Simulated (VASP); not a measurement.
Crystal: Si.

```
CELL_PARAMETERS angstrom
0.00000 2.73492 2.73492
2.73492 0.00000 2.73492
2.73492 2.73492 0.00000
ATOMIC_POSITIONS crystal
Si 0.00000 0.00000 0.00000
Si 0.25000 0.25000 0.25000
```

Base run:

```yaml
Program: VASP 6.6.1
Functional: PBE
Potentials_or_basis: VASP PAW PBE potentials, release 64 (Si)
Cutoff: 520 eV
k_mesh: 10 × 10 × 10
Occupations: fermi-dirac, width 0.05 eV
Spin: no spin polarisation
```

Its results: band gap on the k mesh 0.62 eV, indirect (least direct gap 2.56 eV); pressure -0.1 GPa.

Question: The run is repeated on the same cell with these changes: k mesh from 10 × 10 × 10 to 4 × 4 × 4. What comes out?

Answer: Band gap on the k mesh 0.74 eV, indirect (least direct gap 2.54 eV); pressure 0.5 GPa.

Caveats: some runs use coarse meshes.

A k mesh can miss the band edges.

Of two timed runs behind this (PBE single point; inputs of 2 atoms), the shorter took 3.6 s of wall time and the longer 13 s, on one MPI rank of Intel Xeon 6975P-C (Granite Rapids). The hosts were shared with other jobs, which can slow a run.
